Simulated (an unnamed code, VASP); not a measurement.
**Si3B4: VASP beside the unnamed code**

INCAR

```
SYSTEM = Si3B4
PREC = Accurate ; ENCUT = 600
EDIFF = 1E-6 ; ISMEAR = 0
SIGMA = 0.2 ; LREAL = .FALSE.
LASPH = .TRUE. ; NELM = 60
ALGO = Normal ; ISIF = 3
LWAVE = .FALSE. ; LCHARG = .FALSE.
GGA = PE ; IBRION = 2
NSW = 80 ; EDIFFG = -0.025
```

Contents of KPOINTS:

```
regular mesh
0
G
  6 3 3
  0 0 0
```

The input POSCAR:

```
Si3B4
1.0
   -0.0210001513     -0.0147747826      3.3735504233
    8.0310817066      0.0652543374     -0.0481389305
   -3.9590289394      6.5237750349     -0.0052614588
Si B
6 8
Direct
    0.7379953587      0.6494674971      0.6067008369
    0.7260610289      0.9698423622      0.3573120635
    0.2451476886      0.6116197421      0.9565631201
    0.2707040494      0.3548779990      0.3858606005
    0.2566131108      0.0390570272      0.6546184042
    0.7556785515      0.3917707848      0.0414256793
    0.2647069149      0.5683020831      0.6847288334
    0.2145882342      0.1129422846      0.4292061273
    0.7517254878      0.6938064854      0.1242266351
    0.7421182887      0.4277941604      0.3046163938
    0.7708934166      0.8794670991      0.5772167306
    0.2410682143      0.3071727286      0.8805811198
    0.2372098402      0.3334876812      0.6662999902
    0.7854898154      0.6603920652      0.3306434654
```

Input for the unnamed code:

```yaml
crystal:
  lattice:
    - [-0.0210001506, -0.0147747821, 3.3735503102]
    - [8.0310818244, 0.0652543384, -0.0481389312]
    - [-3.9590289975, 6.5237751306, -0.0052614589]
  atoms:
    - { symbol: Si, position: [0.7379953583, 0.6494674999, 0.6067008363] }
    - { symbol: Si, position: [0.7260610281, 0.9698423587, 0.3573120606] }
    - { symbol: Si, position: [0.2451476884, 0.6116197415, 0.9565631167] }
    - { symbol: Si, position: [0.2707040501, 0.3548779961, 0.3858606012] }
    - { symbol: Si, position: [0.2566131111, 0.0390570307, 0.6546184069] }
    - { symbol: Si, position: [0.7556785517, 0.3917707854, 0.0414256827] }
    - { symbol: B, position: [0.2647069154, 0.5683020772, 0.684728834] }
    - { symbol: B, position: [0.214588233, 0.1129422912, 0.4292061332] }
    - { symbol: B, position: [0.7517254879, 0.6938064859, 0.1242266415] }
    - { symbol: B, position: [0.7421182884, 0.4277941663, 0.3046163933] }
    - { symbol: B, position: [0.7708934173, 0.8794670926, 0.5772167246] }
    - { symbol: B, position: [0.241068214, 0.307172728, 0.8805811133] }
    - { symbol: B, position: [0.2372098398, 0.3334876812, 0.6662999902] }
    - { symbol: B, position: [0.7854898166, 0.6603920653, 0.3306434654] }
basis:
  ecutwfc: 420
kpoints:
  mp_grid: { grid: [6, 3, 3] }
hamiltonian:
  xc: pbe
scf:
  occupations: { method: gaussian, width: 0.2 }
  lower_state_search: "off"
output:
  forces: true
  stress: true
  eigenvalues: true
relax:
  adjacent_minimum: "off"
  f_tol: 0.025
  max_steps: 60
  cell: { stress_tol: 0.25 }
```

Change from the starting cell: cell x1, atoms moved at random (sigma 0.05 Å) and cell strained at random (1.5 %), then relaxed without symmetry.

Alike in both runs: task relaxation of cell and atoms; functional PBE; k mesh 6 × 3 × 3; occupations gaussian, width 0.2 eV; no spin polarisation.

```csv
,VASP,unnamed code
version,VASP 6.6.1,unnamed code
potentials or method,"VASP PAW PBE potentials, release 64 (Si, B)","scalar-relativistic, plane waves, PAW"
plane-wave cutoff (eV),600,420
valence electrons in the cell,48,48
```

VASP gave:

```
gap on the k mesh at the Fermi level, each at its own relaxed structure (eV)  : none
relaxed volume (Å³/atom)                                                      : 12.90
relaxed length of the cell vector where the two differ most in proportion (Å) : 7.826
```

Question: Estimate the unnamed code's values.

Answer: gap on the k mesh at the Fermi level, each at its own relaxed structure (eV): none; relaxed volume (Å³/atom): 12.89; relaxed length of the cell vector where the two differ most in proportion (Å): 7.811.

A gap of «none» marks a metal or a gap that the smearing closes.

Time and hardware:

- unnamed code: 154 s of wall time on 1 thread of an Arm Neoverse V1, started by `dft run input.yaml --threads 1 --pin off --max-ram 2560MiB --backend cpu --events-out ev --progress --plain --runs-dir out`.

Each time is that of a single run on a shared host, so it is rough. The unnamed code's time covers its whole relaxation, of 7 steps. The unnamed code was a development build.
